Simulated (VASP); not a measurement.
The system is SrCl.

```
Sr Cl
1.0
     3.96813    0.00000    0.00000
     0.00000    3.96813    0.00000
     0.00000    0.00000    3.96813
Sr Cl
1 1
Direct
  0.00000 0.00000 0.00000
  0.50000 0.50000 0.50000
```

The cell was generated, and may not be a known phase.

| Property | Result |
| --- | --- |
| Program | VASP 6.6.1 |
| Task | relaxation of cell and atoms |
| Functional | PBE |
| Potentials or basis | VASP PAW PBE potentials, release 64 (Sr_sv, Cl) |
| Cutoff | 600 eV |
| k mesh | 14 × 14 × 14 |
| Occupations | gaussian, width 0.1 eV |
| Spin | no spin polarisation |

At the start: pressure -0.7 GPa; volume 31.24 Å³/atom.

Task: How do energy, volume and symmetry change on relaxing?

Result: Over 4 steps the energy falls by 4.0 meV/atom and the volume is 29.37 Å³/atom (-6.0 %); space group Pm-3m (No. 221, to 0.1 Å) before and after.

Step by step:
```csv
step,energy change (eV),largest force (eV/Å),pressure (GPa),volume (Å³)
1,0.0000,0.0000,-0.68,62.48
2,-0.0043,0.0000,-0.47,61.28
3,-0.0080,0.0000,-0.08,59.17
4,-0.0081,0.0000,0.00,58.74
```

Final structure:
```
Sr Cl
1.0
     3.88732    0.00000    0.00000
     0.00000    3.88732    0.00000
     0.00000    0.00000    3.88732
Sr Cl
1 1
Direct
  0.00000 0.00000 0.00000
  0.50000 0.50000 0.50000
```

Caveat: an odd number of electrons without spin polarisation forces a metal; a magnetic or distorted state may lie lower.

Run time: the PBE cell relaxation behind this (2 atoms in its input) took 74 s on one MPI rank of Intel Xeon 6975P-C (Granite Rapids). Command: `mpirun -np 1 vasp_std > vasp.out`. The host was shared with other jobs, which can slow a run.
